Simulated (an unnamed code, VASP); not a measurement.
**Two plane-wave programs on Si3Ge**

The input POSCAR:

```
Si3Ge
1.0
    3.8675074601      0.0000000000      0.0000000000
   -1.9337537301      3.3493597098      0.0000000000
    0.0000000000      0.0000000000      6.3949132450
Ge Si
1 3
Direct
    0.3333333333      0.6666666667      0.0002803244
    0.6666666667      0.3333333333      0.4997860108
    0.3333333333      0.6666666667      0.3777573290
    0.6666666667      0.3333333333      0.8701763358
```

INCAR.step1

```
ALGO = Normal ; EDIFF = 1E-5
ENCUT = 550 ; GGA = PE
GGA_COMPAT = F ; ISMEAR = 0
LASPH = T ; LCHARG = F
LREAL = F ; LWAVE = T
NBANDS = 21 ; NELM = 120
PREC = Accurate ; SIGMA = 0.02
```

The input INCAR.step2:

```
ALGO = Normal ; EDIFF = 1E-6
ENCUT = 550 ; GGA_COMPAT = F
ISIF = 2 ; ISMEAR = 0
ISTART = 1 ; LASPH = T
LCHARG = F ; LMIXTAU = T
LREAL = F ; LWAVE = F
METAGGA = R2SCAN ; NBANDS = 21
NELM = 120 ; PREC = Accurate
SIGMA = 0.02
```

Contents of KPOINTS:

```
k-points
0
Gamma
  9 9 4
```

Input for the unnamed code:

```yaml
crystal:
  lattice:
    - [3.8675074601, 0.0, 0.0]
    - [-1.9337537301, 3.3493597098, 0.0]
    - [0.0, 0.0, 6.394913245]
  atoms:
    - { symbol: Ge, position: [0.3333333333, 0.6666666667, 0.0002803244] }
    - { symbol: Si, position: [0.6666666667, 0.3333333333, 0.4997860108] }
    - { symbol: Si, position: [0.3333333333, 0.6666666667, 0.377757329] }
    - { symbol: Si, position: [0.6666666667, 0.3333333333, 0.8701763358] }
basis:
  ecutwfc: 500
kpoints:
  mp_grid: { grid: [9, 9, 4] }
  band_path:
    path:
      - [[0.0, 0.0, 0.0], [0.5, 0.0, 0.0], [0.33333333, 0.33333333, 0.0], [0.0, 0.0, 0.0], [0.0, 0.0, 0.5], [0.5, 0.0, 0.5], [0.33333333, 0.33333333, 0.5], [0.0, 0.0, 0.5]]
      - [[0.5, 0.0, 0.5], [0.5, 0.0, 0.0]]
      - [[0.33333333, 0.33333333, 0.5], [0.33333333, 0.33333333, 0.0]]
    npoints: 10
hamiltonian:
  xc: r2scan
  pseudopotentials: { kind: paw, paw: { folder: soft_1 } }
scf:
  occupations: { method: gaussian, width: 0.02 }
  n_extra_bands: 8
output:
  forces: true
  stress: true
  eigenvalues: true
```

Alike in both runs: task single point; functional r2SCAN; k mesh 9 × 9 × 4; occupations gaussian, width 0.02 eV; no spin polarisation.

|  | VASP | unnamed code |
| --- | --- | --- |
| version | VASP 6.6.1 | unnamed code |
| potentials or method | VASP PAW PBE potentials, release 64 (Ge_d, Si) | scalar-relativistic, plane waves, PAW |
| plane-wave cutoff (eV) | 550 | 500 |
| valence electrons in the cell | 26 | 26 |

|  | VASP | unnamed code | unnamed code less VASP |
| --- | --- | --- | --- |
| gap on the k mesh at the Fermi level (eV) | 0.64 | 0.63 | -0.006 |
| least direct gap on the mesh (eV) | 1.01 | 1.01 | -0.002 |
| pressure (GPa) | -0.1 | 0.0 | +0.10 |
| rms of the force components (eV/Å) | 0.008 | 0.000 | -0.0074 |

VASP's potentials were made for PBE, not for r2SCAN. Atom by atom the forces differ by 0.008 eV/Å (rms over components).

How long it took:

|  | unnamed code | VASP |
| --- | --- | --- |
| wall time | 20 s | not given |
| run on | 2 threads | 1 core |
| processor | AMD EPYC 7R43 (Zen 3) | Intel Xeon 8259CL |
| launch command | `dft run input.yaml --threads 2 --pin off --max-ram 5120MiB --backend cpu --events-out ev --progress --plain --runs-dir out` | `mpirun -np 1 vasp_std > vasp.out` |

Each run was timed once on a shared host, so it is rough. A run may also have computed things that aren't shown. The unnamed code was a development build.
